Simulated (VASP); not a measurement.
A run of VASP 6.6.1 is set up as follows.

INCAR

```
PREC = Accurate
ENCUT = 500
EDIFF = 1E-6
ISMEAR = -1
SIGMA = 0.5
LREAL = False
LASPH = True
NELM = 120
ALGO = Normal
ISIF = 2
LWAVE = False
LCHARG = True
GGA = PE
LELF = True
LVHAR = True
NBANDS = 20
GGA_COMPAT = False
```

KPOINTS

```
Automatic mesh
0
Gamma
  6 6 6
```

Contents of POSCAR:

```
PbSe2
1.0
    2.0150468078      1.1633878169      5.7137171036
   -2.0150468078      1.1633878169      5.7137171036
    0.0000000000     -2.3267756338      5.7137171036
Pb Se
1 2
Direct
    0.0000000000      0.0000000000      0.0000000000
    0.2362761235      0.2362761235      0.2362761235
    0.7637238765      0.7637238765      0.7637238765
```

Potentials or basis: VASP PAW PBE potentials, release 64 (Pb_d, Se).

The run is started by

```bash
$ cat potpaw_PBE.64/Pb_d/POTCAR potpaw_PBE.64/Se/POTCAR > POTCAR
$ mpirun -np 1 vasp_std > vasp.out
```

**Question.** Estimate the pressure.

**Answer.** 5.2 GPa.

**Question.** Predict the band gap on the k mesh.

**Answer.** Zero (bands 13 and 14 overlap by 0.62 eV).

**Question.** Estimate the largest force.

**Answer.** 0.598 eV/Å.

Forces in eV/Å, atoms in the order of the input:
```
Pb   0.000  0.000  0.000
Se   0.000  0.000 -0.598
Se   0.000  0.000  0.598
```

Caveat: the cell stands under pressure; so wide a smearing shifts energies and pressures; semilocal functionals underestimate gaps, and a narrow one can read as zero; spin-orbit coupling is left out, which moves the levels of the heavy elements.

Run time: the PBE single point behind this (3 atoms in its input) took 79 s of wall time on one MPI rank of Intel Xeon 8481C. The host was shared with other jobs.
